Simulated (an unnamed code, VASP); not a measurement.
Al in VASP and in the unnamed code

```
Al
1.0
     2.67183    0.00000    0.00000
    -1.33592    2.31387    0.00000
     0.00000    0.00000    4.86685
Al
2
Direct
  0.66667 0.33333 0.75000
  0.33333 0.66667 0.25000
```

Change from the starting cell: strain -0.0500 x Voigt [1, 1, 0, 0, 0, 0], atoms carried along.

Alike in both runs: task single point; functional PBEsol; k mesh 18 × 18 × 10; occupations gaussian, width 0.15 eV; no spin polarisation.

```csv
,VASP,unnamed code
version,VASP 6.6.1,unnamed code
potentials or method,"VASP PAW PBE potentials, release 64 (Al)","scalar-relativistic, plane waves, PAW"
plane-wave cutoff (eV),520,420
valence electrons in the cell,6,6
```

```csv
,VASP,unnamed code,unnamed code less VASP
gap on the k mesh at the Fermi level (eV),none,none,-
pressure (GPa),9.3,9.2,-0.10
"traceless stress, the component that is largest in VASP (GPa)",-7.77,-7.71,+0.061
```

VASP's potentials were made for PBE, not for PBEsol. A gap of «none» marks a metal or a gap that the smearing closes.

Time and hardware:

|  | VASP | unnamed code |
| --- | --- | --- |
| wall time | not given | 7.4 s |
| run on | 1 core | 1 thread |
| processor | AMD EPYC 7R43 (Zen 3) | Intel Xeon at 2.5 GHz (Skylake/Cascade Lake) |
| launch command | `mpirun -np 1 vasp_std > vasp.out` | `dft run input.yaml --threads 1 --pin off --max-ram 2560MiB --backend cpu --events-out ev --progress --plain --runs-dir out` |

Each time is that of a single run on a shared host, so it is rough. A time includes anything else that the run computed. The unnamed code was a development build. These times show the scale of the cost.
